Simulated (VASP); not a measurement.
# HfS2 in VASP: single point with PBE+D4

Aim: the single point of HfS2 with PBE+D4.

All numbers are computed with VASP 6.6.1; they aren't measurements. Logs are shortened: lines on timing, memory, paths and dates and some standing lists are left out, and cuts for length are marked.

### Step 1. The cell of the first run

The cell holds a slab with vacuum, 3 atoms: a = 3.641 Å, b = 3.641 Å, c = 23.980 Å, α = 90.00°, β = 90.00°, γ = 120.00°.

### Step 2. Single point, PBE+D4

INCAR reads:

```
  PREC = Accurate
  ENCUT = 400
  EDIFF = 1E-6
  ISMEAR = 0
  SIGMA = 0.04
  LREAL = False
  LASPH = True
  NELM = 120
  ALGO = Normal
  ISIF = 2
  LWAVE = False
  LCHARG = True
  LDIPOL = True
  IDIPOL = 3
  DIPOL = 0.5 0.5 0.375
  GGA = PE
  IVDW = 13
  LELF = True
  LVHAR = True
  LVACPOTAV = True
  NBANDS = 18
  GGA_COMPAT = False
  NELMDL = -8
```

KPOINTS reads:

```
Automatic mesh
0
Gamma
  12 12 1
```

POSCAR reads:

```
HfS2
1.0
    3.6412540020      0.0000000000      0.0000000000
   -1.8206270010      3.1534184674      0.0000000000
    0.0000000000      0.0000000000     23.9800000000
S Hf
2 1
Direct
    0.3333333333      0.6666666667      0.3145598124
    0.6666666667      0.3333333333      0.4349246051
    0.0000000000      0.0000000000      0.3747604277
```

Potentials or basis: VASP PAW PBE potentials, release 64 (S, Hf_pv).

Launch:

```
$ cat potpaw_PBE.64/S/POTCAR potpaw_PBE.64/Hf_pv/POTCAR > POTCAR
$ mpirun -np 1 vasp_std > vasp.out
```

OUTCAR:

```text
PREC = Accurate
   ENCUT = 400
   EDIFF = 1E-6
   ISMEAR = 0
   LREAL = False
   LASPH = True
   NELM = 120
   ISIF = 2
   GGA = PE
   IVDW = 13
   NELMDL = -8

 ion  position               nearest neighbor table
   1  0.333  0.667  0.315-   3 2.55   3 2.55   3 2.55
   2  0.667  0.333  0.435-   3 2.55   3 2.55   3 2.55
   3  0.000  0.000  0.375-   2 2.55   2 2.55   2 2.55   1 2.55   1 2.55   1 2.55

  LATTYP: Found a hexagonal cell.
 ALAT       =     3.6412540020
 C/A-ratio  =     6.5856432940

  Lattice vectors:

 A1 = (   3.6412540020,   0.0000000000,   0.0000000000)
 A2 = (  -1.8206270010,   3.1534184674,   0.0000000000)
 A3 = (   0.0000000000,   0.0000000000,  23.9800000000)

Analysis of symmetry for initial positions (statically):
=====================================================================
 Subroutine PRICEL returns:
 Original cell was already a primitive cell.

 Routine SETGRP: Setting up the symmetry group for a
 hexagonal supercell.

 Subroutine GETGRP returns: Found  6 space group operations
 (whereof  6 operations were pure point group operations)
 out of a pool of 24 trial point group operations.

The static configuration has the point symmetry C_3v.

Analysis of symmetry for dynamics (positions and initial velocities):
=====================================================================
 Subroutine PRICEL returns:
 Original cell was already a primitive cell.

 Routine SETGRP: Setting up the symmetry group for a
 hexagonal supercell.

 Subroutine GETGRP returns: Found  6 space group operations
 (whereof  6 operations were pure point group operations)
 out of a pool of 24 trial point group operations.

The dynamic configuration has the point symmetry C_3v.

 Subroutine INISYM returns: Found  6 space group operations
 (whereof  6 operations are pure point group operations),
 and found     1 'primitive' translations

----------------------------------------------------------------------------------------

                                     Primitive cell

  volume of cell :     275.3479

  direct lattice vectors                    reciprocal lattice vectors
     3.641254002  0.000000000  0.000000000     0.274630663  0.158558087  0.000000000
    -1.820627001  3.153418467  0.000000000     0.000000000  0.317116174  0.000000000
     0.000000000  0.000000000 23.980000000     0.000000000  0.000000000  0.041701418

  length of vectors
     3.641254002  3.641254002 23.980000000     0.317116174  0.317116174  0.041701418

  position of ions in fractional coordinates (direct lattice)
     0.333333333  0.666666667  0.314559812
     0.666666667  0.333333333  0.434924605
     0.000000000  0.000000000  0.374760428

  ion indices of the primitive-cell ions
   primitive index   ion index
                 1           1
                 2           2
                 3           3

----------------------------------------------------------------------------------------

 KPOINTS: Automatic mesh

Automatic generation of k-mesh.
 Grid dimensions read from file:
 generate k-points for:   12   12    1

 Generating k-lattice:

  Cartesian coordinates                     Fractional coordinates (reciprocal lattice)
     0.022885889  0.013213174  0.000000000     0.083333333  0.000000000  0.000000000
     0.000000000  0.026426348  0.000000000     0.000000000  0.083333333  0.000000000
     0.000000000  0.000000000  0.041701418     0.000000000  0.000000000  1.000000000

  Length of vectors
     0.026426348  0.026426348  0.041701418

  Shift w.r.t. Gamma in fractional coordinates (k-lattice)
     0.000000000  0.000000000  0.000000000

 Subroutine IBZKPT returns following result:
 ===========================================

 Found     19 irreducible k-points:

 Following reciprocal coordinates:
            Coordinates               Weight
  0.000000  0.000000  0.000000      1.000000
  0.083333 -0.000000  0.000000      6.000000
  0.166667 -0.000000  0.000000      6.000000
  0.250000  0.000000  0.000000      6.000000
  0.333333  0.000000  0.000000      6.000000
  0.416667 -0.000000  0.000000      6.000000
[... 11 lines left out ...]
  0.333333  0.250000  0.000000     12.000000
  0.333333  0.333333  0.000000      2.000000
   k-points           NKPTS =     19   k-points in BZ     NKDIM =     19   number of bands    NBANDS=     18
   number of dos      NEDOS =    301   number of ions     NIONS =      3
   total plane-waves  NPLWV =  92160
   dimension x,y,z NGX =    24 NGY =   24 NGZ =  160
   dimension x,y,z NGXF=    48 NGYF=   48 NGZF=  320
   ions per type =               2   1
   NGX,Y,Z   is equivalent  to a cutoff of  10.96, 10.96, 11.09 a.u.
   NGXF,Y,Z  is equivalent  to a cutoff of  21.91, 21.91, 22.18 a.u.
 SYSTEM =  unknown system
   PREC   = accura    normal or accurate (medium, high low for compatibility)
   ISTART =      0    job   : 0-new  1-cont  2-samecut
   ICHARG =      2    charge: 1-file 2-atom 10-const
   ISPIN  =      1    spin polarized calculation?
   LNONCOLLINEAR =      F non collinear calculations
   LSORBIT =      F    spin-orbit coupling
   LASPH  =      T    aspherical Exc in radial PAW
   ENCUT  =  400.0 eV  29.40 Ry    5.42 a.u.   5.94  5.94 39.11*2*pi/ulx,y,z
   NELM   =    120;   NELMIN=  2; NELMDL= -8     # of ELM steps
   EDIFF  = 0.1E-05   stopping-criterion for ELM
   LREAL  =      F    real-space projection
   EDIFFG = 0.1E-04   stopping-criterion for IOM
   NSW    =      0    number of steps for IOM
   IBRION =     -1    ionic relax: 0-MD 1-quasi-New 2-CG
   NFREE  =      0    steps in history (QN), initial steepest desc. (CG)
   ISIF   =      2    stress and relaxation
   ISYM   =      2    0-nonsym 1-usesym 2-fastsym
   POTIM  = 0.5000    time-step for ionic-motion
   TEBEG  =    0.0;   TEEND  =   0.0 temperature during run
   PSTRESS=    0.0 pullay stress
   NELECT =      22.0000    total number of electrons
   NUPDOWN=      -1.0000    fix difference up-down
   EMIN   =  10.00;   EMAX   =-10.00  energy-range for DOS
   EFERMI =   0.00;   METHOD = LEGACY
   ISMEAR =     0;   SIGMA  =   0.04  broadening in eV -4-tet -1-fermi 0-gaus
   EFERMI_NEDOS =   21; number of points for ismear=-14 and -15
   IALGO  =     38    algorithm
   IMIX   =      4    mixing-type and parameters
     AMIX     =   0.40;   BMIX     =  1.00
     AMIX_MAG =   1.60;   BMIX_MAG =  1.00
  volume/ion in A,a.u.               =      91.78       619.38
  Fermi-wavevector in a.u.,A,eV,Ry     =   0.705107  1.332459  6.764492  0.497176
  Thomas-Fermi vector in A             =   1.790529
   LORBIT       =      0    0 simple, 1 ext, 2 COOP (PROOUT), +10 PAW based schemes
   GGA     = PE    functional components
   LHFCALC =     F    Hartree Fock is set to
   AEXX    =    0.0000 exact exchange contribution
   IVDW    =    13    specifies the selected vdW correction
   LEPSILON=     F    determine dielectric tensor
   LRPA    =     F    only Hartree local field effects (RPA)
 non-spin polarized calculation
 Gauss-broadening in eV      SIGMA  =   0.04
  energy-cutoff  :      400.00
  volume of cell :      275.35
 maximum number of plane-waves:      5052
 NGX is ok and might be reduce to    24
   NGX = 11   NGY = 11   NGZ = 79

 dipolmoment           0.000000      0.000000      0.000000 electrons x Angstroem

 number of electron      21.9999999 magnetization

 dipolmoment           0.000000      0.000000     -0.000183 electrons x Angstroem

 Free energy of the ion-electron system (eV)
  ---------------------------------------------------
  ext. energy  EPLUGINS =         0.00000000
  ---------------------------------------------------
  free energy    TOTEN  =       -22.92261405 eV

  energy without entropy =      -22.92261405  energy(sigma->0) =      -22.92261405

 E-fermi :  -3.8771     XC(G=0):  -2.7623

 val. band max:       -4.0724572934   @ k =   0.0000   0.0000   0.0000
 cond. band min:      -2.7632139117   @ k =   0.5000   0.0000   0.0000
 fundamental gap:      1.3092433817
 Fermi energy:        -3.8771085934

 k-point     1 :       0.0000    0.0000    0.0000
  band No.  band energies     occupation
      1     -34.7271      2.00000
      2     -34.6162      2.00000
      3     -34.6162      2.00000
      4     -16.8549      2.00000
      5     -15.4619      2.00000
      6      -8.0899      2.00000
[... 10 lines left out ...]
     17       1.6841      0.00000
     18       1.9276      0.00000

 k-point     2 :       0.0833   -0.0000    0.0000
  band No.  band energies     occupation
      1     -34.7247      2.00000
      2     -34.6288      2.00000
      3     -34.6190      2.00000
      4     -16.7756      2.00000
      5     -15.4677      2.00000
      6      -8.0027      2.00000
[... 10 lines left out ...]
     17       1.6378      0.00000
     18       2.0960      0.00000

 k-point     3 :       0.1667   -0.0000    0.0000
  band No.  band energies     occupation
      1     -34.7182      2.00000
      2     -34.6630      2.00000
      3     -34.6268      2.00000
      4     -16.5525      2.00000
      5     -15.4827      2.00000
      6      -7.7705      2.00000
[... 10 lines left out ...]
     17       2.0838      0.00000
     18       2.4964      0.00000

 k-point     4 :       0.2500    0.0000    0.0000
  band No.  band energies     occupation
      1     -34.7124      2.00000
      2     -34.7062      2.00000
      3     -34.6373      2.00000
      4     -16.2339      2.00000
      5     -15.4957      2.00000
      6      -7.6349      2.00000
[... 270 lines left out ...]
      4     -15.5289      2.00000
      5     -15.4958      2.00000
      6      -7.9963      2.00000
[... 10 lines left out ...]
     17       3.8231      0.00000
     18       4.0055      0.00000

 k-point    18 :       0.3333    0.2500    0.0000
  band No.  band energies     occupation
      1     -34.7669      2.00000
      2     -34.7135      2.00000
      3     -34.6876      2.00000
      4     -15.5007      2.00000
      5     -15.3778      2.00000
      6      -8.0757      2.00000
[... 10 lines left out ...]
     17       3.8068      0.00000
     18       4.2396      0.00000

 k-point    19 :       0.3333    0.3333    0.0000
  band No.  band energies     occupation
      1     -34.7440      2.00000
      2     -34.7439      2.00000
      3     -34.6865      2.00000
      4     -15.4151      2.00000
      5     -15.4117      2.00000
      6      -7.7689      2.00000
[... 10 lines left out ...]
     17       3.9127      0.00000
     18       5.0772      0.00000

------------------------ aborting loop because EDIFF is reached ----------------------------------------

 vacuum level on the upper side and lower side of the slab       (xc-potential included)        -0.106        -0.105

  DFT-D4 for vdW energy calculation

  Edisp (eV):   -0.58299

  FORCE on cell =-STRESS in cart. coord.  units (eV):
  Direction    XX          YY          ZZ          XY          YZ          ZX
  --------------------------------------------------------------------------------------
  -------------------------------------------------------------------------------------
  Total      -0.56810    -0.56810    -0.19287    -0.00000     0.00000     0.00000
  in kB      -3.30562    -3.30562    -1.12229    -0.00000     0.00000     0.00000
  external pressure =       -2.58 kB  Pullay stress =        0.00 kB

 VOLUME and BASIS-vectors are now :
 -----------------------------------------------------------------------------
  energy-cutoff  :      400.00
  volume of cell :      275.35
      direct lattice vectors                 reciprocal lattice vectors
     3.641254002  0.000000000  0.000000000     0.274630663  0.158558087  0.000000000
    -1.820627001  3.153418467  0.000000000     0.000000000  0.317116174  0.000000000
     0.000000000  0.000000000 23.980000000     0.000000000  0.000000000  0.041701418

 POSITION                                       TOTAL-FORCE (eV/Angst)
 -----------------------------------------------------------------------------------
     -0.00000      2.10228      7.54314         0.000000      0.000000      0.064877
      1.82063      1.05114     10.42949        -0.000000     -0.000000     -0.057153
      0.00000      0.00000      8.98676        -0.000000      0.000000     -0.007724
 -----------------------------------------------------------------------------------
    total drift:                                0.000000     -0.000000     -0.000327

  FREE ENERGIE OF THE ION-ELECTRON SYSTEM (eV)
  ---------------------------------------------------
  free  energy   TOTEN  =       -23.5056088381 eV

  energy  without entropy=      -23.5056088381  energy(sigma->0) =      -23.50560884

 vacuum level on the upper side and lower side of the slab         2.322         2.325
```

Wall time 85 s (1 thread of Intel Xeon Platinum 8488C (Sapphire Rapids), shared host); peak memory 0.28 GiB.

Results:

```
Free energy                            : -23.5056 eV
Largest force                          : 0.065 eV/Å
Band gap on the k mesh                 : 1.31 eV (least direct gap 2.09 eV)
Dispersion energy per atom             : -0.194 eV
Ionisation potential of the upper face : 6.39 eV
```

Forces in eV/Å, atoms in the order of the input:
```
S    0.000  0.000  0.065
S    0.000  0.000 -0.057
Hf   0.000  0.000 -0.008
```

Caveat: spin-orbit coupling is left out, which moves the levels of the heavy elements.
